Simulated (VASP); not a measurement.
Crystal: CdSe.

```xyz
2
Lattice="0.0000 3.0703 3.0703 3.0703 0.0000 3.0703 3.0703 3.0703 0.0000" Properties=species:S:1:pos:R:3 pbc="T T T"
Cd    0.0000    0.0000    0.0000
Se    1.5351    1.5351    1.5351
```

- Program: VASP 6.6.1
- Task: relaxation of cell and atoms
- Functional: revPBE
- Potentials or basis: VASP PAW PBE potentials, release 64 (Cd, Se)
- Cutoff: 600 eV
- k mesh: 8 × 8 × 8
- Occupations: fermi-dirac, width 0.05 eV
- Spin: no spin polarisation

At the start: pressure 2.9 GPa; volume 28.94 Å³/atom.

Q: How do energy, volume and symmetry change on relaxing?

A: Over 3 steps the energy falls by 15.9 meV/atom and the volume is 30.80 Å³/atom (+6.4 %); space group F-43m (No. 216, to 0.1 Å) before and after.

The path:
| step | energy change (eV) | largest force (eV/Å) | pressure (GPa) | volume (Å³) |
| --- | --- | --- | --- | --- |
| 1 | 0.0000 | 0.0000 | 2.91 | 57.88 |
| 2 | -0.0305 | 0.0000 | -0.50 | 62.40 |
| 3 | -0.0318 | 0.0000 | 0.02 | 61.59 |

Final structure:
```xyz
2
Lattice="0.0000 3.1345 3.1345 3.1345 0.0000 3.1345 3.1345 3.1345 0.0000" Properties=species:S:1:pos:R:3 pbc="T T T"
Cd    0.0000    0.0000    0.0000
Se    1.5672    1.5672    1.5672
```

Caveat: the PAW data sets were made with another functional, which shifts forces and pressure a little.

Timing: a run of the revPBE cell relaxation behind this (2 atoms in its input) took 28 s of wall time on one MPI rank of Intel Xeon 6975P-C (Granite Rapids). Launch command: `mpirun -np 1 vasp_std > vasp.out`. The host was shared, so the time is rough.
